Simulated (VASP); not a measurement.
Al3Ni2, 5 atoms in the cell. It takes space group P-3m1 (No. 164, trigonal). Conventional cell: a = 3.806 Å, b = 3.806 Å, c = 4.862 Å, α = 90.00°, β = 90.00°, γ = 120.00°. Al (site symmetry -3m) has 6 Ni at 2.31 Å and 6 Al at 2.78 Å within 3.1 Å. Within 3.2 Å of Al (site symmetry 3m) lie 5 Ni at 2.41 to 2.44 Å and 6 Al at 2.63 to 2.78 Å. Ni (site symmetry 3m) has 8 Al at 2.31 to 2.44 Å and 3 Ni at 2.62 Å within 3.1 Å.  This cell differs from its parent crystal: strain -0.0500 x Voigt [1, 1, 0, 0, 0, 0].

- Program: VASP 6.6.1
- Task: single point
- Functional: r2SCAN
- Potentials or basis: VASP PAW PBE potentials, release 64 (Al, Ni)
- Cutoff: 520 eV
- k mesh: 12 × 12 × 10
- Occupations: gaussian, width 0.15 eV
- Spin: no spin polarisation
- Dipole correction: no
- Further INCAR settings: ALGO = Normal; EDIFF = 1e-06; NBANDS = 22

Potentials or basis: VASP PAW PBE potentials, release 64 (Al, Ni).

The run is started by

```console
$ cat potpaw_PBE.64/Al/POTCAR potpaw_PBE.64/Ni/POTCAR > POTCAR
$ cp INCAR.step1 INCAR
$ mpirun -np 1 vasp_std > vasp.out
$ cp INCAR.step2 INCAR
$ mpirun -np 1 vasp_std > vasp.out
```

Hardware: 1 thread of AMD EPYC 7R43 64-Core Processor (Zen 3) (shared host).

Task: Estimate the wall time of this run.

Result: Wall time 12 min on 1 thread of AMD EPYC 7R43 64-Core Processor (Zen 3), with other jobs on the host, peak memory 0.28 GiB. Counts: k points 162.
